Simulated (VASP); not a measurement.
Set up this calculation in VASP 6.6.1, as the native input.

```yaml
Task: single point
Functional: PBE
Potentials_or_basis: VASP PAW PBE potentials, release 64 (Tm, B, F)
Cutoff: 600 eV
k_mesh: 4 × 4 × 4
Occupations: gaussian, width 0.1 eV
Spin: no spin polarisation
Dipole_correction: no
Further_INCAR_settings: ALGO = Normal; EDIFF = 1e-06; NBANDS = 48
```

The structure of Tm3BF lies in POSCAR:

```
Tm3BF
1.0
    4.4603889400      0.0000000000      0.0000000000
    0.0000000000      4.4603889400      0.0000000000
    0.0000000000      0.0000000000      4.4603889400
Tm B F
3 1 1
Direct
    0.5000000000      0.0000000000      0.0000000000
    0.0000000000      0.5000000000      0.0000000000
    0.0000000000      0.0000000000      0.5000000000
    0.5000000000      0.5000000000      0.5000000000
    0.0000000000      0.0000000000      0.0000000000
```

The cell was built from a structure type or drawn by symmetry, and may not be a known phase.

These files were run (other wordings do the same):

INCAR

```
PREC     = Accurate       # precision mode
ENCUT    = 600            # plane-wave cutoff, eV
EDIFF    = 1E-6           # SCF threshold, eV
ISMEAR   = 0              # smearing method
SIGMA    = 0.1            # smearing width, eV
LREAL    = False          # projectors in reciprocal space
LASPH    = True           # aspherical terms in the spheres
NELM     = 200            # most SCF steps
ALGO     = Normal         # electronic algorithm
ISIF     = 2              # what is computed and relaxed
LWAVE    = False          # write WAVECAR
LCHARG   = False          # write CHGCAR
GGA      = PE             # functional
NBANDS   = 48             # bands
GGA_COMPAT= False        
LMAXMIX  = 6              # l up to which the mixer works
```

KPOINTS

```
regular mesh
0
Gamma
  4 4 4
```

Potentials or basis: VASP PAW PBE potentials, release 64 (Tm, B, F).

Run with:

```bash
$ cat potpaw_PBE.64/Tm/POTCAR potpaw_PBE.64/B/POTCAR potpaw_PBE.64/F/POTCAR > POTCAR
$ mpirun -np 1 vasp_std > vasp.out
```

Results of the run:

```
Pressure               : 8.2 GPa
Band gap on the k mesh : zero (an odd number of electrons rules out a gap without spin polarisation)
```

Caveat: the cell stands under pressure; spin-orbit coupling is left out, which moves the levels of the heavy elements; an odd number of electrons without spin polarisation forces a metal; a magnetic or distorted state may lie lower; the run has no spin polarisation; semilocal functionals describe open f shells poorly, which spoils levels, moments and volumes.

Wall time 94 s on 1 thread of Intel(R) Xeon(R) 6975P-C (Granite Rapids) (shared host), peak memory 0.24 GiB.
